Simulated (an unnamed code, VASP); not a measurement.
**Two plane-wave programs on InSb2As3**

```xyz
6
Lattice="3.9620 0.0000 0.0000 0.0000 3.9620 0.0000 0.0000 0.0000 10.5956" Properties=species:S:1:pos:R:3 pbc="T T T"
In    0.0000    0.0000    0.0000
Sb    0.0000    0.0000    3.0451
Sb    0.0000    0.0000    7.5505
As    1.9810    0.0000    5.2978
As    0.0000    1.9810    5.2978
As    1.9810    1.9810    0.0000
```

Alike in both runs: functional PBE; k mesh 10 × 10 × 4; occupations gaussian, width 0.1 eV; no spin polarisation.

The unnamed code relaxed the structure, and its values are those at the end. VASP's run is a single point on that final structure, the one shown.

```csv
,VASP,unnamed code
version,VASP 6.6.1,unnamed code
potentials or method,"VASP PAW PBE potentials, release 64 (In_d, Sb, As)","scalar-relativistic, plane waves, PAW"
plane-wave cutoff (eV),520,420
valence electrons in the cell,38,88
```

```csv
,VASP,unnamed code,unnamed code less VASP
gap on the k mesh at the Fermi level (eV),none,none,-
pressure (GPa),0.0,0.0,0.00
```

A gap of «none» marks a metal or a gap that the smearing closes. The functional is the same, so the differences come from potentials, cutoffs and numerics. VASP's potentials hold 38 valence electrons a cell and the unnamed code's 88, so a difference there can come from the potentials and not from the codes.

Neither program's run includes spin-orbit coupling.

Time and hardware:

|  | unnamed code | VASP |
| --- | --- | --- |
| wall time | 196 s | not given |
| run on | 1 thread | 1 core |
| processor | Arm Neoverse V2 | Intel Xeon 8259CL |
| launch command | `dft run input.yaml --threads 1 --pin off --max-ram 2560MiB --backend cpu --events-out ev --progress --plain --runs-dir out` | `mpirun -np 1 vasp_std > vasp.out` |

Each time is that of a single run on a host shared with other jobs, which can slow it. The unnamed code's time covers its whole relaxation, of 6 steps. The unnamed code was a development build.
